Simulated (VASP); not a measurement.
Wanted: the native input for a VASP 6.6.1 run.

```
Task                    : single point
Functional              : PBE
Dispersion              : D3(BJ)
Potentials or basis     : VASP PAW PBE potentials, release 64 (Te, Mo_sv)
Cutoff                  : 400 eV
k mesh                  : 9 × 9 × 2
Occupations             : gaussian, width 0.02 eV
Spin                    : no spin polarisation
Dipole correction       : no
k mesh for the DOS      : 14 × 14 × 3
Occupations for the DOS : tetrahedron
Further INCAR settings  : ALGO = Normal; EDIFF = 1e-06; NBANDS = 35
```

The system is Te2Mo.

```xyz
6
Lattice="3.4966 0.0000 0.0000 -1.7483 3.0281 0.0000 0.0000 0.0000 13.6999" Properties=species:S:1:pos:R:3 pbc="T T T"
Te    0.0000    2.0188    8.4578
Te    1.7483    1.0094    1.6079
Te    0.0000    2.0188   12.0921
Te    1.7483    1.0094    5.2421
Mo    0.0000    2.0188    3.4250
Mo    1.7483    1.0094   10.2750
```

The input as run:

POSCAR

```
Te2Mo
1.0
    3.4966035297      0.0000000000      0.0000000000
   -1.7483017649      3.0281474837      0.0000000000
    0.0000000000      0.0000000000     13.6999429115
Te Mo
4 2
Direct
    0.3333333333      0.6666666667      0.6173630724
    0.6666666667      0.3333333333      0.1173630724
    0.3333333333      0.6666666667      0.8826369276
    0.6666666667      0.3333333333      0.3826369276
    0.3333333333      0.6666666667      0.2500000000
    0.6666666667      0.3333333333      0.7500000000
```

INCAR.step1

```
SYSTEM = Te2Mo
PREC = Accurate
ENCUT = 400
EDIFF = 1E-6
ISMEAR = 0
SIGMA = 0.02
LREAL = .FALSE.
LASPH = .TRUE.
NELM = 120
ALGO = Normal
ISIF = 2
LWAVE = .FALSE.
LCHARG = .TRUE.
LMAXMIX = 4
GGA = PE
IVDW = 12
NBANDS = 35
GGA_COMPAT = .FALSE.
NEDOS = 2001
LORBIT = 11
```

KPOINTS.step1

```
regular mesh
0
G
  9 9 2
  0 0 0
```

INCAR.step2

```
SYSTEM = Te2Mo
PREC = Accurate
ENCUT = 400
EDIFF = 1E-6
ISMEAR = -5
SIGMA = 0.02
LREAL = .FALSE.
LASPH = .TRUE.
NELM = 120
ALGO = Normal
ISIF = 2
LWAVE = .FALSE.
LCHARG = .FALSE.
LMAXMIX = 4
GGA = PE
IVDW = 12
LORBIT = 11
NBANDS = 35
NEDOS = 2001
ICHARG = 11
GGA_COMPAT = .FALSE.
```

KPOINTS.step2

```
regular mesh
0
G
  14 14 3
  0 0 0
```

Potentials or basis: VASP PAW PBE potentials, release 64 (Te, Mo_sv).

Run with:

```bash
$ cat potpaw_PBE.64/Te/POTCAR potpaw_PBE.64/Mo_sv/POTCAR > POTCAR
$ cp INCAR.step1 INCAR
$ cp KPOINTS.step1 KPOINTS
$ mpirun -np 1 vasp_std > vasp.out
$ cp INCAR.step2 INCAR
$ cp KPOINTS.step2 KPOINTS
$ mpirun -np 1 vasp_std > vasp.out
```

It gave:

| Quantity | Value |
| --- | --- |
| Valence electrons inside the program's atomic spheres | Te 3.43; Mo 12.40 |
| Dispersion energy per atom | -0.554 eV |

Run time: 2.6 min on 1 thread of Intel Xeon 8481C, on a shared host, peak memory 0.3 GiB.
